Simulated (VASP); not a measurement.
Si5C3, 16 atoms in the cell. Symmetry: I4/mcm, No. 140, tetragonal system. The conventional cell has a = 6.021 Å, b = 6.021 Å, c = 10.075 Å, α = 90.00°, β = 90.00°, γ = 90.00°. Within 2.9 Å of Si (site symmetry 4/m) lie 6 C at 2.13 to 2.52 Å and 8 Si at 2.85 Å. Si (site symmetry m) has 3 C at 1.82 to 2.47 Å and 4 Si at 2.44 to 2.49 Å within 2.5 Å. Within 2.4 Å of C (site symmetry m2m) lie 4 Si at 1.82 to 2.13 Å. Within 3.4 Å of C (site symmetry 422) lie 10 Si at 2.47 to 2.52 Å and 8 C at 3.30 Å. 

```yaml
Program: VASP 6.6.1
Task: single point
Functional: PBE
Potentials_or_basis: VASP PAW PBE potentials, release 64 (Si, C)
Cutoff: 600 eV
k_mesh: 4 × 4 × 4
Occupations: gaussian, width 0.2 eV
Spin: no spin polarisation
Dipole_correction: no
Further_INCAR_settings: ALGO = Normal; EDIFF = 1e-06; NBANDS = 46
```

Potentials or basis: VASP PAW PBE potentials, release 64 (Si, C).

Run with:

```bash
$ cat potpaw_PBE.64/Si/POTCAR potpaw_PBE.64/C/POTCAR > POTCAR
$ mpirun -np 1 vasp_std > vasp.out
```

Hardware: 1 thread of Intel Xeon 8481C, on a shared host.

Problem. Estimate the wall time of this run.

Solution. Run time: 3.4 min on 1 thread of Intel Xeon 8481C, on a shared host, peak memory 0.43 GiB. Counts: scf iterations 15, k points 13.
